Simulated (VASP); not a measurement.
A run of VASP 6.6.1 is set up as follows.

INCAR

```
ALGO = Normal
EDIFF = 1E-6
ENCUT = 600
GGA = PE
GGA_COMPAT = False
ISIF = 2
ISMEAR = -1
LASPH = True
LCHARG = True
LELF = True
LREAL = False
LVHAR = True
LWAVE = False
NBANDS = 16
NELM = 120
PREC = Accurate
SIGMA = 0.02
```

The input KPOINTS:

```
k-points
0
Gamma
  7 7 4
```

Contents of POSCAR:

```
MgSe
1.0
    4.2553970103      0.0000000000      0.0000000000
   -2.1276985052      3.6852819141      0.0000000000
    0.0000000000      0.0000000000      6.8654692919
Mg Se
2 2
Direct
    0.6666666667      0.3333333333      0.4981158764
    0.3333333333      0.6666666667      0.9981158764
    0.6666666667      0.3333333333      0.8768841236
    0.3333333333      0.6666666667      0.3768841236
```

Potentials or basis: VASP PAW PBE potentials, release 64 (Mg, Se).

Run with:

```sh
$ cat potpaw_PBE.64/Mg/POTCAR potpaw_PBE.64/Se/POTCAR > POTCAR
$ mpirun -np 1 vasp_std > vasp.out
```

**Question.** What does it give for the pressure?

**Answer.** 0.0 GPa.

**Question.** Predict the band gap on the k mesh.

**Answer.** 2.55 eV, direct.

Timing: the PBE single point behind this (4 atoms in its input) took 43 s of wall time on one MPI rank of Intel Xeon Platinum 8488C (Sapphire Rapids). The host was shared with other jobs, which can slow a run.
